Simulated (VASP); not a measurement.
Input of a VASP 6.6.1 run:

INCAR

```
SYSTEM = HC18F
  ALGO = Normal
  EDIFF = 1E-6
  ENCUT = 1010
  GGA = PE
  GGA_COMPAT = .False.
  ISIF = 2
  ISMEAR = 0
  IVDW = 12
  LASPH = .True.
  LCHARG = .False.
  LREAL = Auto
  LWAVE = .False.
  NBANDS = 56
  NELM = 120
  NELMDL = -8
  PREC = Accurate
  SIGMA = 0.02
```

The input KPOINTS:

```
k-points
0
Gamma
  2 2 1
  0 0 0
```

The input POSCAR:

```
HC18F
1.0
    7.3980000000      0.0000000000      0.0000000000
   -3.6990000000      6.4068560000      0.0000000000
    0.0000000000      0.0000000000     11.0000000000
C F H
18 1 1
Direct
   -0.0082874440     -0.0039106545      0.0821694545
    0.2118240053      0.1063346827      0.0821053636
   -0.0084242836      0.3293409435      0.0821818182
    0.2116360760      0.4393613654      0.0823468182
   -0.0083621662      0.6627325478      0.0821502727
    0.2116536834      0.7731408354      0.0824200000
    0.3250133291     -0.0038811548      0.0820890909
    0.5451888834      0.1063707378      0.0820929091
    0.3250248220      0.3293348563      0.0819831818
    0.5452064319      0.4396115661      0.0818700909
    0.3248229848      0.6626543503      0.0828847273
    0.5454220436      0.7731344360      0.0826340909
    0.6585067822     -0.0036741890      0.0823245455
    0.8785252647      0.1063324976      0.0820953636
    0.6583511620      0.3293606099      0.0820466364
    0.8784605420      0.4396618248      0.0822569091
    0.6585821507      0.6626549746      0.0821243636
    0.8786149518      0.7730852699      0.0820593636
    0.4398841750      0.7024915185      0.3744838182
    0.4255600711      0.6850274144      0.2899236364
```

Potentials or basis: VASP PAW PBE potentials, release 64 (C_h, F_h, H_h).

The run is started by

```bash
$ cat potpaw_PBE.64/C_h/POTCAR potpaw_PBE.64/F_h/POTCAR potpaw_PBE.64/H_h/POTCAR > POTCAR
$ mpirun -np 1 vasp_std > vasp.out
```

Problem. What does it give for the dispersion energy per atom?

Solution. -0.085 eV.

Problem. What does it give for the band gap on the k mesh?

Solution. 0.14 eV.

Problem. Predict the largest force.

Solution. 0.047 eV/Å.

Forces on the atoms (eV/Å):
```
C   -0.021 -0.011 -0.004
C    0.022  0.006 -0.007
C   -0.021 -0.010  0.011
C    0.021  0.007 -0.002
C   -0.019 -0.010  0.010
C    0.023  0.007 -0.002
C   -0.018 -0.010  0.009
C    0.020  0.008  0.003
C   -0.019 -0.012  0.003
C    0.019  0.009  0.010
C   -0.017 -0.009  0.000
C    0.020  0.008  0.008
C   -0.020 -0.008 -0.007
C    0.021  0.010  0.012
C   -0.021 -0.008  0.002
C    0.022  0.009 -0.011
C   -0.021 -0.009 -0.006
C    0.021  0.006  0.009
F    0.001 -0.025 -0.027
H   -0.015  0.043 -0.012
```

Caveat: the k points lie up to 0.49 Å⁻¹ apart; there is no dipole correction, which matters where the two faces differ.

Run time: the PBE+D3(BJ) single point behind this (20 atoms in its input) needed 30 min of wall time on one MPI rank of AMD EPYC 7R43 (Zen 3). The host was shared, so the time is rough.
